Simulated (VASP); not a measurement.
**SnO: single point with PBE+D3(BJ)**

Crystal: SnO.

```
Sn O
1.0
     3.83710    0.00000    0.00000
     0.00000    3.83710    0.00000
     0.00000    0.00000    4.76213
Sn O
2 2
Direct
  0.97743 0.47743 0.22506
  0.47743 0.97743 0.73857
  0.00000 0.00000 0.00000
  0.50000 0.50000 0.00000
```

This cell differs from its parent crystal: all Sn atoms moved -0.150 Å, as atom 1 along Cartesian [1 1 1].

```json
{"Program": "VASP 6.6.1", "Task": "single point", "Functional": "PBE", "Dispersion": "D3(BJ)", "Potentials or basis": "VASP PAW PBE potentials, release 64 (Sn_d, O)", "Cutoff": "520 eV", "k mesh": "12 × 12 × 10", "Occupations": "gaussian, width 0.15 eV", "Spin": "no spin polarisation"}
```

```yaml
Pressure: 1.1 GPa
Largest_force: 1.061 eV/Å
Dispersion_energy_per_atom: -0.235 eV
```

Forces in eV/Å, atoms in the order of the input:
```
Sn   0.441  0.441  0.859
Sn   0.199  0.199  0.357
O   -0.177 -0.463 -0.608
O   -0.463 -0.177 -0.608
```

Stress tensor (GPa, compression positive):
```
 1.26 -0.10  0.42
-0.10  1.26  0.42
 0.42  0.42  0.66
```

Levels at points of the mesh, in eV from the Fermi level:
```tsv
k point	band 17	band 18	band 19	band 20	band 21	band 22	band 23	band 24
(0.00, 0.00, 0.00)	-3.56	-3.12	-3.06	-0.12	2.08	4.03	4.36	4.95
(0.50, 0.00, 0.00)	-4.74	-4.53	-2.87	-2.67	3.09	3.22	5.40	5.75
(0.50, 0.50, 0.00)	-2.59	-2.41	-2.19	-1.73	-0.09	-0.09	4.13	4.65
(0.00, 0.00, 0.50)	-3.18	-3.08	-3.06	-2.16	1.61	2.67	2.78	3.51
(0.50, 0.00, 0.50)	-4.88	-4.56	-1.97	-1.56	2.45	2.70	4.85	5.44
(0.50, 0.50, 0.50)	-3.08	-2.59	-2.58	-2.41	2.16	2.21	4.18	4.21
```

Run time: 8.4 min on 1 thread of Intel(R) Xeon(R) Platinum 8488C (Sapphire Rapids) (shared host), peak memory 0.66 GiB.

Caveat: the cell differs from its parent crystal (all Sn atoms moved -0.150 Å, as atom 1 along Cartesian [1 1 1]); spin-orbit coupling is left out, which moves the levels of the heavy elements; pairwise dispersion overbinds metals, which lowers pressure and volume; forces of over 1 eV/Å act on the atoms, so gaps and moduli don't describe the material at rest.
